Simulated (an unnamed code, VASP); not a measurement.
**HfPb2 in VASP and in the unnamed code**

```
Hf Pb
1.0
     0.00000    4.34395    4.34395
     4.34395    0.00000    4.34395
     4.34395    4.34395    0.00000
Hf Pb
2 4
Cartesian
  0.0000 0.0000 0.0000
  2.1720 2.1720 2.1720
  5.4299 5.4299 5.4299
  5.4299 3.2580 3.2580
  3.2580 3.2580 5.4299
  3.2580 5.4299 3.2580
```

Alike in both runs: task relaxation of cell and atoms; functional PBE; k mesh 8 × 8 × 8; occupations gaussian, width 0.1 eV; no spin polarisation.

|  | VASP | unnamed code |
| --- | --- | --- |
| version | VASP 6.6.1 | unnamed code |
| potentials or method | VASP PAW PBE potentials, release 64 (Hf_pv, Pb_d) | scalar-relativistic, plane waves, PAW |
| plane-wave cutoff (eV) | 600 | 420 |
| valence electrons in the cell | 76 | 108 |

The unnamed code gave:

```
gap on the k mesh at the Fermi level, each at its own relaxed structure (eV)  : none
relaxed volume (Å³/atom)                                                      : 28.66
relaxed length of the cell vector where the two differ most in proportion (Å) : 6.242
```

Problem. Estimate VASP's values.

Solution. gap on the k mesh at the Fermi level, each at its own relaxed structure (eV): none; relaxed volume (Å³/atom): 28.60; relaxed length of the cell vector where the two differ most in proportion (Å): 6.238.

A gap of «none» marks a metal or a gap that the smearing closes. VASP's potentials hold 76 valence electrons a cell and the unnamed code's 108, so a difference there can come from the potentials and not from the codes.

Spin-orbit coupling is off throughout.

Cost of the runs:

|  | VASP | unnamed code |
| --- | --- | --- |
| wall time | not given | 113 s |
| run on | 1 core | 1 thread |
| processor | Intel Xeon 6975P-C (Granite Rapids) | Arm Neoverse V1 |
| launch command | `mpirun -np 1 vasp_std > vasp.out` | `dft run input.yaml --threads 1 --pin off --max-ram 2560MiB --backend cpu --events-out ev --progress --plain --runs-dir out` |

Each run was timed once on a host shared with other jobs, which can slow it. The unnamed code's time covers its whole relaxation, of 5 steps. The unnamed code was a development build. These times show the scale of the cost.
